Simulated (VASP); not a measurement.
# Hf2H5 (Pmmm) in VASP: single point with PBE

Aim: the single point of Hf2H5 with PBE.

Program: VASP 6.6.1. These are calculated values, not measurements. Logs are shortened: lines on timing, memory, paths and dates and some standing lists are left out, and cuts for length are marked.

### 1 The cell of the first run

Symmetry: Pmmm, No. 47, orthorhombic system. The conventional cell has a = 3.669 Å, b = 3.822 Å, c = 5.689 Å, α = 90.00°, β = 90.00°, γ = 90.00°. Hf (site symmetry mmm) has 6 H at 1.91 to 2.05 Å within 2.5 Å. Hf (site symmetry mmm) has 6 H at 1.83 to 1.93 Å within 2.4 Å. H (site symmetry mm2) has 1 H at 1.83 Å and 3 Hf at 1.93 to 2.05 Å within 2.4 Å. H (site symmetry mmm) has 2 Hf at 1.91 Å within 2.5 Å. H (site symmetry mmm) has 2 Hf at 1.83 Å within 2.4 Å. H (site symmetry mmm) has 2 Hf at 1.91 Å within 2.5 Å.

The cell was generated, and may not be a known phase.

### 2 Single point, PBE

Input file INCAR:

```
SYSTEM = Hf2H5
PREC     = Accurate       ! precision mode
ENCUT    = 500            ! plane-wave cutoff, eV
EDIFF    = 1E-6           ! SCF threshold, eV
ISMEAR   = 0              ! smearing method
SIGMA    = 0.2            ! smearing width, eV
LREAL    = .FALSE.        ! projectors in reciprocal space
LASPH    = .TRUE.         ! aspherical terms in the spheres
NELM     = 120            ! most SCF steps
ALGO     = Normal         ! electronic algorithm
ISIF     = 2              ! what is computed and relaxed
LWAVE    = .FALSE.        ! write WAVECAR
LCHARG   = .FALSE.        ! write CHGCAR
GGA      = PE             ! functional
NBANDS   = 22             ! bands
GGA_COMPAT= .FALSE.
```

Input file KPOINTS:

```
Automatic mesh
0
G
  4 4 3
  0 0 0
```

Input file POSCAR:

```
Hf2H5
1.0
    3.6685123220      0.0000000000      0.0000000000
    0.0000000000      3.8218369122      0.0000000000
    0.0000000000      0.0000000000      5.6886187049
Hf H
2 5
Direct
    0.5000000000      0.0000000000      0.5000000000
    0.0000000000      0.0000000000      0.0000000000
    0.0000000000      0.0000000000      0.3393956772
    0.0000000000      0.0000000000      0.6606043228
    0.5000000000      0.5000000000      0.5000000000
    0.5000000000      0.0000000000      0.0000000000
    0.0000000000      0.5000000000      0.0000000000
```

Potentials or basis: VASP PAW PBE potentials, release 64 (Hf_pv, H).

Started as:

```console
$ cat potpaw_PBE.64/Hf_pv/POTCAR potpaw_PBE.64/H/POTCAR > POTCAR
$ mpirun -np 1 vasp_std > vasp.out
```

OUTCAR:

```text
SYSTEM = Hf2H5
   PREC = Accurate
   ENCUT = 500
   EDIFF = 1E-6
   ISMEAR = 0
   LREAL = .FALSE.
   LASPH = .TRUE.
   NELM = 120
   ISIF = 2
   GGA = PE

 ion  position               nearest neighbor table
   1  0.500  0.000  0.500-   5 1.91   5 1.91   3 2.05   4 2.05   3 2.05   4 2.05   2 3.38   2 3.38
                             2 3.38   2 3.38
   2  0.000  0.000  0.000-   6 1.83   6 1.83   7 1.91   7 1.91   3 1.93   4 1.93   1 3.38   1 3.38
                             1 3.38   1 3.38
   3  0.000  0.000  0.339-   2 1.93   1 2.05   1 2.05
   4  0.000  0.000  0.661-   2 1.93   1 2.05   1 2.05
   5  0.500  0.500  0.500-   1 1.91   1 1.91
   6  0.500  0.000  0.000-   2 1.83   2 1.83
   7  0.000  0.500  0.000-   2 1.91   2 1.91

  LATTYP: Found a simple orthorhombic cell.
 ALAT       =     3.6685123220
 B/A-ratio  =     1.0417947595
 C/A-ratio  =     1.5506609234

  Lattice vectors:

 A1 = (   3.6685123220,   0.0000000000,   0.0000000000)
 A2 = (   0.0000000000,   3.8218369122,   0.0000000000)
 A3 = (   0.0000000000,   0.0000000000,   5.6886187049)

Analysis of symmetry for initial positions (statically):
=====================================================================
 Subroutine PRICEL returns:
 Original cell was already a primitive cell.

 Routine SETGRP: Setting up the symmetry group for a
 simple orthorhombic supercell.

 Subroutine GETGRP returns: Found  8 space group operations
 (whereof  8 operations were pure point group operations)
 out of a pool of  8 trial point group operations.

The static configuration has the point symmetry D_2h.

Analysis of symmetry for dynamics (positions and initial velocities):
=====================================================================
 Subroutine PRICEL returns:
 Original cell was already a primitive cell.

 Routine SETGRP: Setting up the symmetry group for a
 simple orthorhombic supercell.

 Subroutine GETGRP returns: Found  8 space group operations
 (whereof  8 operations were pure point group operations)
 out of a pool of  8 trial point group operations.

The dynamic configuration has the point symmetry D_2h.

 Subroutine INISYM returns: Found  8 space group operations
 (whereof  8 operations are pure point group operations),
 and found     1 'primitive' translations

----------------------------------------------------------------------------------------

                                     Primitive cell

  volume of cell :      79.7570

  direct lattice vectors                    reciprocal lattice vectors
     3.668512322  0.000000000  0.000000000     0.272590062  0.000000000  0.000000000
     0.000000000  3.821836912  0.000000000     0.000000000  0.261654284  0.000000000
     0.000000000  0.000000000  5.688618705     0.000000000  0.000000000  0.175789599

  length of vectors
     3.668512322  3.821836912  5.688618705     0.272590062  0.261654284  0.175789599

  position of ions in fractional coordinates (direct lattice)
     0.500000000  0.000000000  0.500000000
     0.000000000  0.000000000  0.000000000
     0.000000000  0.000000000  0.339395677
     0.000000000  0.000000000  0.660604323
     0.500000000  0.500000000  0.500000000
     0.500000000  0.000000000  0.000000000
     0.000000000  0.500000000  0.000000000

  ion indices of the primitive-cell ions
   primitive index   ion index
                 1           1
                 2           2
                 3           3
                 4           4
                 5           5
                 6           6
                 7           7

----------------------------------------------------------------------------------------

 KPOINTS: Automatic mesh

Automatic generation of k-mesh.
 Grid dimensions read from file:
 generate k-points for:    4    4    3

 Generating k-lattice:

  Cartesian coordinates                     Fractional coordinates (reciprocal lattice)
     0.068147515  0.000000000  0.000000000     0.250000000  0.000000000  0.000000000
     0.000000000  0.065413571  0.000000000     0.000000000  0.250000000  0.000000000
     0.000000000  0.000000000  0.058596533     0.000000000  0.000000000  0.333333333

  Length of vectors
     0.068147515  0.065413571  0.058596533

  Shift w.r.t. Gamma in fractional coordinates (k-lattice)
     0.000000000  0.000000000  0.000000000

 Subroutine IBZKPT returns following result:
 ===========================================

 Found     18 irreducible k-points:

 Following reciprocal coordinates:
            Coordinates               Weight
  0.000000  0.000000  0.000000      1.000000
  0.250000  0.000000  0.000000      2.000000
  0.500000  0.000000  0.000000      1.000000
  0.000000  0.250000  0.000000      2.000000
  0.250000  0.250000  0.000000      4.000000
  0.500000  0.250000  0.000000      2.000000
[... 10 lines left out ...]
  0.250000  0.500000  0.333333      4.000000
  0.500000  0.500000  0.333333      2.000000
   k-points           NKPTS =     18   k-points in BZ     NKDIM =     18   number of bands    NBANDS=     22
   number of dos      NEDOS =    301   number of ions     NIONS =      7
   total plane-waves  NPLWV =  32928
   dimension x,y,z NGX =    28 NGY =   28 NGZ =   42
   dimension x,y,z NGXF=    56 NGYF=   56 NGZF=   84
   ions per type =               2   5
   NGX,Y,Z   is equivalent  to a cutoff of  12.69, 12.18, 12.27 a.u.
   NGXF,Y,Z  is equivalent  to a cutoff of  25.38, 24.36, 24.55 a.u.
 SYSTEM =  Hf2H5
   PREC   = accura    normal or accurate (medium, high low for compatibility)
   ISTART =      0    job   : 0-new  1-cont  2-samecut
   ICHARG =      2    charge: 1-file 2-atom 10-const
   ISPIN  =      1    spin polarized calculation?
   LNONCOLLINEAR =      F non collinear calculations
   LSORBIT =      F    spin-orbit coupling
   LASPH  =      T    aspherical Exc in radial PAW
   ENCUT  =  500.0 eV  36.75 Ry    6.06 a.u.   6.69  6.97 10.37*2*pi/ulx,y,z
   NELM   =    120;   NELMIN=  2; NELMDL= -5     # of ELM steps
   EDIFF  = 0.1E-05   stopping-criterion for ELM
   LREAL  =      F    real-space projection
   EDIFFG = 0.1E-04   stopping-criterion for IOM
   NSW    =      0    number of steps for IOM
   IBRION =     -1    ionic relax: 0-MD 1-quasi-New 2-CG
   NFREE  =      0    steps in history (QN), initial steepest desc. (CG)
   ISIF   =      2    stress and relaxation
   ISYM   =      2    0-nonsym 1-usesym 2-fastsym
   POTIM  = 0.5000    time-step for ionic-motion
   TEBEG  =    0.0;   TEEND  =   0.0 temperature during run
   PSTRESS=    0.0 pullay stress
   NELECT =      25.0000    total number of electrons
   NUPDOWN=      -1.0000    fix difference up-down
   EMIN   =  10.00;   EMAX   =-10.00  energy-range for DOS
   EFERMI =   0.00;   METHOD = LEGACY
   ISMEAR =     0;   SIGMA  =   0.20  broadening in eV -4-tet -1-fermi 0-gaus
   EFERMI_NEDOS =   21; number of points for ismear=-14 and -15
   IALGO  =     38    algorithm
   IMIX   =      4    mixing-type and parameters
     AMIX     =   0.40;   BMIX     =  1.00
     AMIX_MAG =   1.60;   BMIX_MAG =  1.00
  volume/ion in A,a.u.               =      11.39        76.89
  Fermi-wavevector in a.u.,A,eV,Ry     =   1.112069  2.101506 16.826299  1.236698
  Thomas-Fermi vector in A             =   2.248639
   LORBIT       =      0    0 simple, 1 ext, 2 COOP (PROOUT), +10 PAW based schemes
   GGA     = PE    functional components
   LHFCALC =     F    Hartree Fock is set to
   AEXX    =    0.0000 exact exchange contribution
   IVDW    =     0    specifies the selected vdW correction
   LEPSILON=     F    determine dielectric tensor
   LRPA    =     F    only Hartree local field effects (RPA)
 non-spin polarized calculation
 Gauss-broadening in eV      SIGMA  =   0.20
  energy-cutoff  :      500.00
  volume of cell :       79.76
 maximum number of plane-waves:      2045
 NGX is ok and might be reduce to    28

 number of electron      25.0000000 magnetization

 Free energy of the ion-electron system (eV)
  ---------------------------------------------------
  ext. energy  EPLUGINS =         0.00000000
  ---------------------------------------------------
  free energy    TOTEN  =       -36.66439341 eV

  energy without entropy =      -36.60422910  energy(sigma->0) =      -36.63431125

 E-fermi :   2.1947     XC(G=0):  -9.4900

 val. band max:        2.1717993892   @ k =   0.0000   0.2500   0.3333
 cond. band min:       2.1951581991   @ k =   0.0000   0.0000   0.0000
 fundamental gap:      0.0233588099
 Fermi energy:         2.1946792014

 k-point     1 :       0.0000    0.0000    0.0000
  band No.  band energies     occupation
      1     -29.4541      2.00000
      2     -29.4247      2.00000
      3     -29.3246      2.00000
      4     -28.8309      2.00000
      5     -28.7264      2.00000
      6     -28.7092      2.00000
[... 14 lines left out ...]
     21       7.6682      0.00000
     22       8.5810      0.00000

 k-point     2 :       0.2500    0.0000    0.0000
  band No.  band energies     occupation
      1     -29.5197      2.00000
      2     -29.3983      2.00000
      3     -29.3204      2.00000
      4     -28.8272      2.00000
      5     -28.7958      2.00000
      6     -28.7418      2.00000
[... 14 lines left out ...]
     21       8.1679      0.00000
     22       9.3080      0.00000

 k-point     3 :       0.5000    0.0000    0.0000
  band No.  band energies     occupation
      1     -29.5842      2.00000
      2     -29.3704      2.00000
      3     -29.3162      2.00000
      4     -28.8807      2.00000
      5     -28.8236      2.00000
      6     -28.7589      2.00000
[... 14 lines left out ...]
     21       9.0236      0.00000
     22       9.0434      0.00000
[... 326 lines left out ...]
 k-point    17 :       0.2500    0.5000    0.3333
  band No.  band energies     occupation
      1     -29.5227      2.00000
      2     -29.4158      2.00000
      3     -29.3857      2.00000
      4     -28.9274      2.00000
      5     -28.7855      2.00000
      6     -28.7417      2.00000
[... 14 lines left out ...]
     21       8.3472      0.00000
     22      10.0221      0.00000

 k-point    18 :       0.5000    0.5000    0.3333
  band No.  band energies     occupation
      1     -29.5942      2.00000
      2     -29.4112      2.00000
      3     -29.3826      2.00000
      4     -28.9228      2.00000
      5     -28.8561      2.00000
      6     -28.7355      2.00000
[... 14 lines left out ...]
     21       6.9647      0.00000
     22       7.4866      0.00000

------------------------ aborting loop because EDIFF is reached ----------------------------------------

  FORCE on cell =-STRESS in cart. coord.  units (eV):
  Direction    XX          YY          ZZ          XY          YZ          ZX
  --------------------------------------------------------------------------------------
  -------------------------------------------------------------------------------------
  Total       -0.2111233     -0.1924664     -0.3268934      0.0000000      0.0000000      0.0000000
  in kB       -4.2410920     -3.8663082     -6.5667085      0.0000000      0.0000000      0.0000000
  external PRESSURE =      -4.8913695 kB  Pullay stress =       0.0000000 kB

 VOLUME and BASIS-vectors are now :
 -----------------------------------------------------------------------------
  energy-cutoff  :      500.00
  volume of cell :       79.76
      direct lattice vectors                 reciprocal lattice vectors
     3.668512322  0.000000000  0.000000000     0.272590062  0.000000000  0.000000000
     0.000000000  3.821836912  0.000000000     0.000000000  0.261654284  0.000000000
     0.000000000  0.000000000  5.688618705     0.000000000  0.000000000  0.175789599

 POSITION                                       TOTAL-FORCE (eV/Angst)
 -----------------------------------------------------------------------------------
      1.83426      0.00000      2.84431         0.000000      0.000000      0.000000
      0.00000      0.00000      0.00000         0.000000      0.000000      0.000000
      0.00000      0.00000      1.93069        -0.000000     -0.000000     -0.003611
      0.00000      0.00000      3.75793         0.000000     -0.000000      0.003611
      1.83426      1.91092      2.84431         0.000000      0.000000      0.000000
      1.83426      0.00000      0.00000         0.000000      0.000000      0.000000
      0.00000      1.91092      0.00000         0.000000      0.000000      0.000000
 -----------------------------------------------------------------------------------
    total drift:                                0.000000     -0.000000      0.000000

  FREE ENERGIE OF THE ION-ELECTRON SYSTEM (eV)
  ---------------------------------------------------
  free  energy   TOTEN  =       -36.6643934059 eV

  energy  without entropy=      -36.6042290989  energy(sigma->0) =      -36.63431125
```

It took 28 s on 1 thread of Intel Xeon (Emerald Rapids), shared host; peak memory 0.18 GiB.

Results:

| Item | Value |
| --- | --- |
| Free energy | -36.6644 eV |
| Pressure | -0.5 GPa |
| Largest force | 0.004 eV/Å |
| Band gap on the k mesh | zero (an odd number of electrons rules out a gap without spin polarisation) |

Forces in eV/Å, atoms in the order of the input:
```
Hf   0.000  0.000  0.000
Hf   0.000  0.000  0.000
H    0.000  0.000 -0.004
H    0.000  0.000  0.004
H    0.000  0.000  0.000
H    0.000  0.000  0.000
H    0.000  0.000  0.000
```

Levels at points of the mesh, in eV from the Fermi level:
| k point | band 9 | band 10 | band 11 | band 12 | band 13 | band 14 | band 15 | band 16 |
| --- | --- | --- | --- | --- | --- | --- | --- | --- |
| (0.00, 0.00, 0.00) | -5.63 | -5.14 | -3.10 | 0.00 | 0.55 | 0.90 | 2.49 | 3.39 |
| (0.50, 0.00, 0.00) | -5.18 | -4.54 | -3.96 | -0.66 | 1.05 | 1.51 | 2.18 | 2.22 |
| (0.00, 0.50, 0.00) | -4.18 | -2.57 | -2.36 | -1.27 | 0.17 | 0.68 | 1.25 | 2.43 |
| (0.50, 0.50, 0.00) | -3.74 | -2.92 | -2.89 | -0.56 | -0.25 | -0.12 | 0.57 | 0.65 |

Caveat: the k points lie up to 0.43 Å⁻¹ apart, too coarse for converged energies and pressures of a metal; spin-orbit coupling is left out, which moves the levels of the heavy elements; an odd number of electrons without spin polarisation forces a metal; a magnetic or distorted state may lie lower.

The gap in the log of VASP goes by the Fermi energy; the results here count the filled bands.